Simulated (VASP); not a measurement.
# Si11N16 (a cell with a defect) in VASP: notebook, part 2 of 2

VASP 6.6.1. The steps go on from the part before.

## (4) Single point, LDA

INCAR reads:

```
SYSTEM = Si11N16
ALGO = Normal
EDIFF = 1E-6
ENCUT = 520
GGA_COMPAT = .False.
ISIF = 2
ISMEAR = -1
LASPH = .True.
LCHARG = .True.
LELF = .True.
LREAL = .False.
LVHAR = .True.
LWAVE = .False.
NBANDS = 81
NELECT = 128.0
NELM = 120
PREC = Accurate
SIGMA = 0.01
```

KPOINTS reads:

```
Automatic mesh
0
Gamma
  1 1 1
  0.25 0.25 0.25
```

POSCAR reads:

```
Si11N16
1.0
    7.6639217100      0.0000000000      0.0000000000
   -3.8319608600      6.6371509000      0.0000000000
    0.0000000000      0.0000000000      5.8525451500
Si N
11 16
Direct
    0.2330415700      0.8307453400      0.3803442100
    0.3970094200      0.2349990300      0.1264281200
    0.8223447800      0.5897654800      0.1251318300
    0.1825822400      0.3975185500      0.3709267900
    0.5883890000      0.7648027900      0.3739887400
    0.7650410800      0.1771568400      0.1243821600
    0.2336553000      0.8315094000      0.8667877700
    0.8237297300      0.5874234700      0.6259581100
    0.1826253900      0.3985428800      0.8752783400
    0.5878551500      0.7635909900      0.8727756400
    0.7715443400      0.1834505100      0.6257838700
    0.3310827100      0.6646431900      0.3663332700
    0.6633787400      0.3322303900      0.1286225400
    0.9670814700      0.6757373300      0.3698381400
    0.3040141700      0.9685665500      0.1240479500
    0.6737160700      0.7052843300      0.1237950300
    0.3318213000      0.3037511500      0.3647444100
    0.0232630000      0.3372286800      0.1224407600
    0.7032954000      0.0287787500      0.3735364900
    0.3311147800      0.6651273100      0.8757360000
    0.6906677100      0.3428276500      0.6320476700
    0.9680286300      0.6782540100      0.8810496700
    0.2932414900      0.9526013400      0.6234642900
    0.6758528300      0.7079088800      0.6232175800
    0.3350215300      0.3092188100      0.8898907600
    0.0374702000      0.3239727700      0.6231027500
    0.7025439000      0.0275735700      0.8756170000
```

Potentials or basis: VASP PAW LDA potentials, release 64 (Si, N).

Launch:

```bash
$ cat potpaw_LDA.64/Si/POTCAR potpaw_LDA.64/N/POTCAR > POTCAR
$ mpirun -np 1 vasp_std > vasp.out
```

It took 7.3 min on 1 thread of AMD EPYC 7R43 (Zen 3), shared host; peak memory 0.32 GiB.

It converged, with:

```yaml
Free_energy: -211.4408 eV
Largest_force: 0.474 eV/Å
```

Forces on the atoms (eV/Å):
```
Si  -0.053 -0.067  0.008
Si   0.020  0.117 -0.031
Si  -0.014 -0.043  0.009
Si   0.030  0.045  0.054
Si   0.028 -0.068  0.016
Si   0.063  0.148 -0.001
Si  -0.062 -0.044  0.065
Si  -0.062 -0.087 -0.034
Si   0.040  0.055 -0.065
Si   0.034 -0.061  0.011
Si   0.032  0.090 -0.062
N    0.027 -0.001  0.083
N    0.107  0.031 -0.069
N    0.093  0.063  0.074
N    0.008 -0.151 -0.018
N   -0.065 -0.038  0.031
N   -0.173  0.132 -0.421
N   -0.077 -0.122  0.092
N   -0.069  0.076 -0.007
N   -0.013  0.009  0.085
N    0.297  0.173 -0.115
N    0.060 -0.021 -0.134
N    0.083 -0.339 -0.028
N   -0.087  0.002  0.047
N   -0.088  0.022  0.322
N   -0.117 -0.038  0.049
N   -0.043  0.118  0.039
```

Levels at points of the mesh, in eV from the Fermi level:
```tsv
k point	band 62	band 63	band 64	band 65	band 66	band 67
(0.25, 0.25, 0.25)	-1.20	-0.99	-0.38	3.36	3.54	3.70
```

Caveat: the cell carries a net charge on a neutralising background, which shifts energy and pressure; the cell is charged against a uniform background, so pressure and absolute levels hang on convention.

## (5) Single point, LDA

INCAR reads:

```
ALGO = Normal ; EDIFF = 1E-6
ENCUT = 520 ; GGA = CA
GGA_COMPAT = F ; ISIF = 2
ISMEAR = -1 ; LASPH = T
LCHARG = F ; LREAL = F
LWAVE = F ; NBANDS = 81
NELECT = 128.0 ; NELM = 120
PREC = Accurate ; SIGMA = 0.01
```

KPOINTS is that of step 4.

POSCAR reads:

```
Si11N16
1.0
    7.6639217100      0.0000000000      0.0000000000
   -3.8319608600      6.6371509000      0.0000000000
    0.0000000000      0.0000000000      5.8525451500
Si N
11 16
Direct
    0.2160609800      0.8169527800      0.3718988800
    0.4129882900      0.2334283300      0.1257355600
    0.8390340700      0.6007947100      0.1268141900
    0.1780408000      0.4118381800      0.3740460400
    0.5995038200      0.7659244500      0.3796396900
    0.7684649100      0.1754657700      0.1241442300
    0.2173817600      0.8168874500      0.8761749700
    0.4128664600      0.2273208900      0.6261222400
    0.1777828300      0.4123253300      0.8731034400
    0.6001135300      0.7656911400      0.8654047400
    0.7656256300      0.1753534800      0.6245811900
    0.3356783700      0.6693210200      0.3656976800
    0.6692197100      0.3336846200      0.1281201400
    0.9733087800      0.6657603600      0.3640955600
    0.3143660500      0.9767606200      0.1244872500
    0.6659457900      0.6948447000      0.1229036400
    0.3270744900      0.2965016000      0.3747499900
    0.0335428100      0.3261652200      0.1236270900
    0.7122030300      0.0310179200      0.3694495000
    0.3365781000      0.6694858800      0.8750144200
    0.6530781700      0.3070244800      0.6290449400
    0.9758154900      0.6626321200      0.8916913000
    0.2854026200      0.9625181100      0.6247229000
    0.6600562400      0.7035053400      0.6223600200
    0.3273867300      0.2973997600      0.8769213700
    0.0345381000      0.3251553400      0.6233601800
    0.7128622800      0.0304279600      0.8784211900
```

Launch:

```bash
$ cat potpaw_LDA.64/Si/POTCAR potpaw_LDA.64/N/POTCAR > POTCAR
$ mpirun -np 1 vasp_std > vasp.out
```

Run time: 5 min. Hardware: 1 thread of AMD EPYC 7R43 (Zen 3), shared host; peak memory 0.34 GiB.

Results (log left out):

```
Free energy   : -211.4440 eV
Largest force : 0.403 eV/Å
```

Forces in eV/Å, atoms in the order of the input:
```
Si  -0.020 -0.106  0.080
Si  -0.019  0.109 -0.016
Si  -0.036 -0.135 -0.038
Si  -0.015  0.010  0.007
Si   0.028 -0.057  0.017
Si   0.117  0.103 -0.020
Si  -0.044 -0.119  0.000
Si   0.027  0.105  0.004
Si  -0.005  0.018 -0.006
Si   0.036 -0.095  0.030
Si   0.089  0.134 -0.034
N   -0.049 -0.025  0.112
N    0.050  0.023 -0.076
N    0.250  0.141 -0.259
N    0.004 -0.160 -0.024
N   -0.065  0.042  0.038
N    0.073  0.031 -0.087
N   -0.094 -0.013  0.043
N   -0.085  0.049 -0.014
N   -0.033 -0.025  0.108
N   -0.059 -0.334 -0.065
N    0.165  0.145  0.141
N    0.116 -0.066 -0.035
N   -0.369  0.161 -0.006
N    0.072 -0.020 -0.026
N   -0.033 -0.027  0.045
N   -0.099  0.114  0.081
```

Levels at points of the mesh, in eV from the Fermi level:
| k point | band 62 | band 63 | band 64 | band 65 | band 66 | band 67 |
| --- | --- | --- | --- | --- | --- | --- |
| (0.25, 0.25, 0.25) | -1.16 | -1.06 | -0.31 | 3.39 | 3.59 | 3.66 |

Caveat: the cell carries a net charge on a neutralising background, which shifts energy and pressure; the cell is charged against a uniform background, so pressure and absolute levels hang on convention.

## (6) Single point, PBEsol

INCAR reads:

```
PREC     = Accurate       # precision mode
ENCUT    = 520            # plane-wave cutoff, eV
EDIFF    = 1E-6           # SCF threshold, eV
ISMEAR   = -1             # smearing method
SIGMA    = 0.01           # smearing width, eV
LREAL    = False          # projectors in reciprocal space
LASPH    = True           # aspherical terms in the spheres
NELM     = 120            # most SCF steps
ALGO     = Normal         # electronic algorithm
ISIF     = 2              # what is computed and relaxed
LWAVE    = False          # write WAVECAR
LCHARG   = False          # write CHGCAR
GGA      = PS             # functional
NBANDS   = 81             # bands
NELECT   = 128.0        
GGA_COMPAT= False
```

KPOINTS is that of step 5.

POSCAR reads:

```
Si11N16
1.0
    7.6639217100      0.0000000000      0.0000000000
   -3.8319608600      6.6371509000      0.0000000000
    0.0000000000      0.0000000000      5.8525451500
Si N
11 16
Direct
    0.2330415700      0.8307453400      0.3803442100
    0.3970094200      0.2349990300      0.1264281200
    0.8223447800      0.5897654800      0.1251318300
    0.1825822400      0.3975185500      0.3709267900
    0.5883890000      0.7648027900      0.3739887400
    0.7650410800      0.1771568400      0.1243821600
    0.2336553000      0.8315094000      0.8667877700
    0.8237297300      0.5874234700      0.6259581100
    0.1826253900      0.3985428800      0.8752783400
    0.5878551500      0.7635909900      0.8727756400
    0.7715443400      0.1834505100      0.6257838700
    0.3310827100      0.6646431900      0.3663332700
    0.6633787400      0.3322303900      0.1286225400
    0.9670814700      0.6757373300      0.3698381400
    0.3040141700      0.9685665500      0.1240479500
    0.6737160700      0.7052843300      0.1237950300
    0.3318213000      0.3037511500      0.3647444100
    0.0232630000      0.3372286800      0.1224407600
    0.7032954000      0.0287787500      0.3735364900
    0.3311147800      0.6651273100      0.8757360000
    0.6906677100      0.3428276500      0.6320476700
    0.9680286300      0.6782540100      0.8810496700
    0.2932414900      0.9526013400      0.6234642900
    0.6758528300      0.7079088800      0.6232175800
    0.3350215300      0.3092188100      0.8898907600
    0.0374702000      0.3239727700      0.6231027500
    0.7025439000      0.0275735700      0.8756170000
```

Potentials or basis: VASP PAW PBE potentials, release 64 (Si, N).

Launch:

```bash
$ cat potpaw_PBE.64/Si/POTCAR potpaw_PBE.64/N/POTCAR > POTCAR
$ mpirun -np 1 vasp_std > vasp.out
```

OUTCAR:

```text
PREC = Accurate
   ENCUT = 520
   EDIFF = 1E-6
   ISMEAR = -1
   LREAL = False
   LASPH = True
   NELM = 120
   ISIF = 2
   GGA = PS
   NELECT = 128.0

 ion  position               nearest neighbor table
   1  0.233  0.831  0.380-  23 1.64  15 1.76  14 1.77  12 1.77   7 2.85   7 3.01   5 3.01   2 3.08
                             8 3.09   3 3.12   4 3.15
   2  0.397  0.235  0.126-  17 1.65  25 1.65  13 1.79  15 1.80   4 2.89   9 2.91   3 3.03   6 3.07
                             1 3.08   7 3.09
   3  0.822  0.590  0.125-  13 1.73  14 1.73  22 1.73  16 1.76   8 2.92   8 2.93   6 2.97   2 3.03
                             5 3.09  10 3.10   1 3.12   7 3.13
   4  0.183  0.398  0.371-  17 1.63  26 1.76  12 1.78  18 1.80   2 2.89   9 2.90   9 2.95   5 2.97
                            11 3.11   6 3.13   1 3.15
   5  0.588  0.765  0.374-  12 1.72  24 1.75  16 1.75  19 1.76  10 2.92  10 2.93   4 2.97   1 3.01
                             3 3.09   6 3.11   8 3.12
   6  0.765  0.177  0.124-  13 1.72  18 1.73  19 1.76  27 1.76  11 2.92  11 2.93   3 2.97   2 3.07
                             5 3.11  10 3.12   4 3.13   9 3.13
   7  0.234  0.832  0.867-  23 1.64  15 1.76  20 1.77  22 1.77   1 2.85   1 3.01  10 3.01   8 3.08
                             2 3.09   3 3.13   9 3.14
   8  0.824  0.587  0.626-  21 1.63  22 1.78  14 1.78  24 1.78  11 2.92   3 2.92   3 2.93   7 3.08
                             1 3.09  10 3.10   5 3.12
   9  0.183  0.399  0.875-  25 1.62  26 1.76  20 1.77  18 1.80   4 2.90   2 2.91   4 2.95  10 2.96
[... 7 lines left out ...]
  14  0.967  0.676  0.370-   3 1.73   1 1.77   8 1.78
  15  0.304  0.969  0.124-   1 1.76   7 1.76   2 1.80
  16  0.674  0.705  0.124-   5 1.75  10 1.76   3 1.76
  17  0.332  0.304  0.365-   4 1.63   2 1.65
  18  0.023  0.337  0.122-   6 1.73   9 1.80   4 1.80
  19  0.703  0.029  0.374-   5 1.76   6 1.76  11 1.80
  20  0.331  0.665  0.876-  10 1.72   7 1.77   9 1.77
  21  0.691  0.343  0.632-  11 1.62   8 1.63
  22  0.968  0.678  0.881-   3 1.73   7 1.77   8 1.78
  23  0.293  0.953  0.623-   7 1.64   1 1.64
  24  0.676  0.708  0.623-  10 1.75   5 1.75   8 1.78
  25  0.335  0.309  0.890-   9 1.62   2 1.65
  26  0.037  0.324  0.623-   4 1.76   9 1.76  11 1.77
  27  0.703  0.028  0.876-  10 1.76   6 1.76  11 1.79

  LATTYP: Found a hexagonal cell.
 ALAT       =     7.6639217100
 C/A-ratio  =     0.7636488695

  Lattice vectors:

 A1 = (   7.6639217100,   0.0000000000,   0.0000000000)
 A2 = (  -3.8319608600,   6.6371509000,   0.0000000000)
 A3 = (   0.0000000000,   0.0000000000,   5.8525451500)

Analysis of symmetry for initial positions (statically):
=====================================================================
 Subroutine PRICEL returns:
 Original cell was already a primitive cell.

 Routine SETGRP: Setting up the symmetry group for a
 hexagonal supercell.

 Subroutine GETGRP returns: Found  1 space group operations
 (whereof  1 operations were pure point group operations)
 out of a pool of 24 trial point group operations.

The static configuration has the point symmetry C_1 .

Analysis of symmetry for dynamics (positions and initial velocities):
=====================================================================
 Subroutine PRICEL returns:
 Original cell was already a primitive cell.

 Routine SETGRP: Setting up the symmetry group for a
 hexagonal supercell.

 Subroutine GETGRP returns: Found  1 space group operations
 (whereof  1 operations were pure point group operations)
 out of a pool of 24 trial point group operations.

The dynamic configuration has the point symmetry C_1 .

[... 103 lines left out ...]
 Following reciprocal coordinates:
            Coordinates               Weight
  0.250000  0.250000  0.250000      2.000000
 -0.250000  0.500000  0.250000      2.000000
  0.500000  0.250000  0.250000      2.000000
 -0.250000 -0.250000  0.250000      2.000000
  0.250000  0.500000  0.250000      2.000000
  0.500000 -0.250000  0.250000      2.000000
   k-points           NKPTS =      6   k-points in BZ     NKDIM =      6   number of bands    NBANDS=     81
   number of dos      NEDOS =    301   number of ions     NIONS =     27
   total plane-waves  NPLWV = 172800
   dimension x,y,z NGX =    60 NGY =   60 NGZ =   48
   dimension x,y,z NGXF=   120 NGYF=  120 NGZF=   96
   ions per type =              11  16
   NGX,Y,Z   is equivalent  to a cutoff of  13.02, 13.02, 13.63 a.u.
   NGXF,Y,Z  is equivalent  to a cutoff of  26.03, 26.03, 27.27 a.u.
 SYSTEM =  unknown system
   PREC   = accura    normal or accurate (medium, high low for compatibility)
   ISTART =      0    job   : 0-new  1-cont  2-samecut
   ICHARG =      2    charge: 1-file 2-atom 10-const
   ISPIN  =      1    spin polarized calculation?
   LNONCOLLINEAR =      F non collinear calculations
   LSORBIT =      F    spin-orbit coupling
   LASPH  =      T    aspherical Exc in radial PAW
   ENCUT  =  520.0 eV  38.22 Ry    6.18 a.u.  14.25 14.25 10.88*2*pi/ulx,y,z
   NELM   =    120;   NELMIN=  2; NELMDL= -5     # of ELM steps
   EDIFF  = 0.1E-05   stopping-criterion for ELM
   LREAL  =      F    real-space projection
[... 7 lines left out ...]
   TEBEG  =    0.0;   TEEND  =   0.0 temperature during run
   PSTRESS=    0.0 pullay stress
   NELECT =     128.0000    total number of electrons
   NUPDOWN=      -1.0000    fix difference up-down
   EMIN   =  10.00;   EMAX   =-10.00  energy-range for DOS
   EFERMI =   0.00;   METHOD = LEGACY
   ISMEAR =    -1;   SIGMA  =   0.01  broadening in eV -4-tet -1-fermi 0-gaus
   EFERMI_NEDOS =   21; number of points for ismear=-14 and -15
   IALGO  =     38    algorithm
   IMIX   =      4    mixing-type and parameters
     AMIX     =   0.40;   BMIX     =  1.00
     AMIX_MAG =   1.60;   BMIX_MAG =  1.00
  volume/ion in A,a.u.               =      11.03        74.41
  Fermi-wavevector in a.u.,A,eV,Ry     =   1.235622  2.334987 20.772856  1.526762
  Thomas-Fermi vector in A             =   2.370264
   LORBIT       =      0    0 simple, 1 ext, 2 COOP (PROOUT), +10 PAW based schemes
   GGA     = PS    functional components
   LHFCALC =     F    Hartree Fock is set to
   AEXX    =    0.0000 exact exchange contribution
   IVDW    =     0    specifies the selected vdW correction
   LEPSILON=     F    determine dielectric tensor
   LRPA    =     F    only Hartree local field effects (RPA)
 non-spin polarized calculation
  energy-cutoff  :      520.00
  volume of cell :      297.70
 maximum number of plane-waves:      8005
 NGX is ok and might be reduce to    60
   NGX = 29   NGY = 29   NGZ = 21

 number of electron     127.9999993 magnetization

 Free energy of the ion-electron system (eV)
  ---------------------------------------------------
  ext. energy  EPLUGINS =         0.00000000
  ---------------------------------------------------
  free energy    TOTEN  =      -199.63250325 eV

  energy without entropy =     -199.63250325  energy(sigma->0) =     -199.63250325

 E-fermi :   6.8495     XC(G=0): -10.8856

 val. band max:        6.6220801410   @ k =   0.5000  -0.2500   0.2500
 cond. band min:      10.1970693074   @ k =  -0.2500   0.5000   0.2500
 fundamental gap:      3.5749891664
 Fermi energy:         6.8494609141

 k-point     1 :       0.2500    0.2500    0.2500
  band No.  band energies     occupation
      1     -12.0578      2.00000
      2     -11.5119      2.00000
      3     -11.0085      2.00000
      4     -10.7577      2.00000
      5     -10.3365      2.00000
      6     -10.1630      2.00000
[... 463 lines left out ...]
     75      12.0188      0.00000
     76      12.1594      0.00000
 [bands above 76 left out]

------------------------ aborting loop because EDIFF is reached ----------------------------------------

  FORCE on cell =-STRESS in cart. coord.  units (eV):
  Direction    XX          YY          ZZ          XY          YZ          ZX
  --------------------------------------------------------------------------------------
  -------------------------------------------------------------------------------------
  Total       44.8836756     37.9658302     36.8558527     -2.2980924     -0.0489321     -0.0797656
  in kB      241.5580267    204.3270943    198.3533417    -12.3680306     -0.2633462     -0.4292882
  external PRESSURE =     214.7461542 kB  Pullay stress =       0.0000000 kB

 VOLUME and BASIS-vectors are now :
 -----------------------------------------------------------------------------
  energy-cutoff  :      520.00
  volume of cell :      297.70
      direct lattice vectors                 reciprocal lattice vectors
     7.663921710  0.000000000  0.000000000     0.130481500  0.075333529  0.000000000
    -3.831960860  6.637150900  0.000000000     0.000000000  0.150667058  0.000000000
     0.000000000  0.000000000  5.852545150     0.000000000  0.000000000  0.170865833

 POSITION                                       TOTAL-FORCE (eV/Angst)
 -----------------------------------------------------------------------------------
     -1.39737      5.51378      2.22598        -0.038944     -0.125874     -0.054051
      2.14214      1.55972      0.73993         0.042221      0.096150     -0.033224
      4.04243      3.91436      0.73234        -0.001934     -0.069080      0.004929
     -0.12398      2.63839      2.17087        -0.078293      0.076294      0.008477
      1.57867      5.07611      2.18879         0.028359     -0.104527      0.014064
      5.18436      1.17582      0.72795         0.056822      0.111815     -0.006192
[... 19 lines left out ...]
     -0.95428      2.15026      3.64674        -0.107142     -0.070796      0.046934
      5.27858      0.18301      5.12459        -0.022157      0.100081      0.019996
 -----------------------------------------------------------------------------------
    total drift:                               -0.000005     -0.000048     -0.000257

  FREE ENERGIE OF THE ION-ELECTRON SYSTEM (eV)
  ---------------------------------------------------
  free  energy   TOTEN  =      -199.6325032469 eV

  energy  without entropy=     -199.6325032469  energy(sigma->0) =     -199.63250325
```

Wall time 7 min (1 thread of AMD EPYC 7R43 (Zen 3), shared host); peak memory 0.4 GiB.

Results:

| Property | Result |
| --- | --- |
| Free energy | -199.6325 eV |
| Largest force | 0.183 eV/Å |

Forces on the atoms (eV/Å):
```
Si  -0.039 -0.126 -0.054
Si   0.042  0.096 -0.033
Si  -0.002 -0.069  0.005
Si  -0.078  0.076  0.008
Si   0.028 -0.105  0.014
Si   0.057  0.112 -0.006
Si  -0.046 -0.101  0.132
Si  -0.010  0.019 -0.040
Si  -0.073  0.081 -0.030
Si   0.038 -0.099  0.017
Si   0.107  0.010 -0.070
N   -0.028 -0.018  0.064
N    0.042  0.000 -0.059
N    0.110  0.115  0.089
N    0.028 -0.104 -0.021
N   -0.020 -0.014  0.030
N    0.006  0.059 -0.126
N   -0.105 -0.078  0.093
N   -0.048  0.062  0.019
N   -0.070 -0.007  0.093
N   -0.015  0.039 -0.102
N    0.074  0.037 -0.146
N    0.055  0.028 -0.029
N   -0.019 -0.002  0.045
N    0.095 -0.041  0.039
N   -0.107 -0.071  0.047
N   -0.022  0.100  0.020
```

Levels at points of the mesh, in eV from the Fermi level:
```
           k point  band 60  band 61  band 62  band 63  band 64  band 65  band 66  band 67  band 68  band 69
(0.25, 0.25, 0.25)    -1.34    -1.17    -1.12    -0.91    -0.30     3.47     3.66     3.82     4.04     4.23
```

Caveat: the cell carries a net charge on a neutralising background, which shifts energy and pressure; the cell is charged against a uniform background, so pressure and absolute levels hang on convention; the PAW data sets were made with another functional, which shifts forces and pressure a little.
